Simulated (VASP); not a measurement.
Set up this calculation in VASP 6.6.1, as the native input.

- Task: single point
- Functional: HSE06
- Potentials or basis: VASP PAW PBE potentials, release 64 (Cd, S)
- Cutoff: 400 eV
- k mesh: 4 × 4 × 2
- Occupations: gaussian, width 0.01 eV
- Spin: no spin polarisation
- Dipole correction: no
- Grid for exact exchange (PRECFOCK): Normal
- Further INCAR settings: ALGO = Normal; EDIFF = 1e-06; NBANDS = 26
- Share of exact exchange: 0.25
- Screening parameter: 0.2079 1/Å

CdS:

```
Cd S
1.0
     4.15000    0.00000    0.00000
    -2.07500    3.59401    0.00000
     0.00000    0.00000    6.73700
Cd S
2 2
Cartesian
  0.0000 2.3960 0.0000
  2.0750 1.1980 3.3685
  0.0000 2.3960 2.5264
  2.0750 1.1980 5.8949
```

These files were run (other wordings do the same):

POSCAR

```
CdS
1.0
    4.1500000000      0.0000000000      0.0000000000
   -2.0750000000      3.5940054300      0.0000000000
    0.0000000000      0.0000000000      6.7370000000
Cd S
2 2
Direct
    0.3333333333      0.6666666667      0.0000000000
    0.6666666667      0.3333333333      0.5000000000
    0.3333333333      0.6666666667      0.3750000000
    0.6666666667      0.3333333333      0.8750000000
```

INCAR.step1

```
ALGO = Normal
EDIFF = 1E-5
ENCUT = 400
GGA = PE
GGA_COMPAT = F
ISIF = 2
ISMEAR = 0
LASPH = T
LCHARG = F
LREAL = F
LWAVE = T
NBANDS = 26
NELM = 120
PREC = Accurate
SIGMA = 0.01
```

INCAR.step2

```
ALGO = Normal
EDIFF = 1E-6
ENCUT = 400
GGA = PE
GGA_COMPAT = F
HFSCREEN = 0.2079
ISIF = 2
ISMEAR = 0
ISTART = 1
LASPH = T
LCHARG = F
LHFCALC = T
LREAL = F
LWAVE = F
NBANDS = 26
NELM = 120
PREC = Accurate
PRECFOCK = Normal
SIGMA = 0.01
```

KPOINTS

```
k-points
0
Gamma
  4 4 2
```

Potentials or basis: VASP PAW PBE potentials, release 64 (Cd, S).

Run with:

```console
$ cat potpaw_PBE.64/Cd/POTCAR potpaw_PBE.64/S/POTCAR > POTCAR
$ cp INCAR.step1 INCAR
$ mpirun -np 1 vasp_std > vasp.out
$ cp INCAR.step2 INCAR
$ mpirun -np 1 vasp_std > vasp.out
```

Results of the run:

```yaml
Pressure: 0.8 GPa
Largest_force: 0.063 eV/Å
Band_gap_on_the_k_mesh: 2.23 eV
```

Caveat: the k points lie up to 0.47 Å⁻¹ apart; the PAW data sets were made with another functional, which shifts forces and pressure a little.

Run time: 32 min on 1 thread of Oxide Virtual Turin-like Processor, on a shared host, peak memory 0.27 GiB.
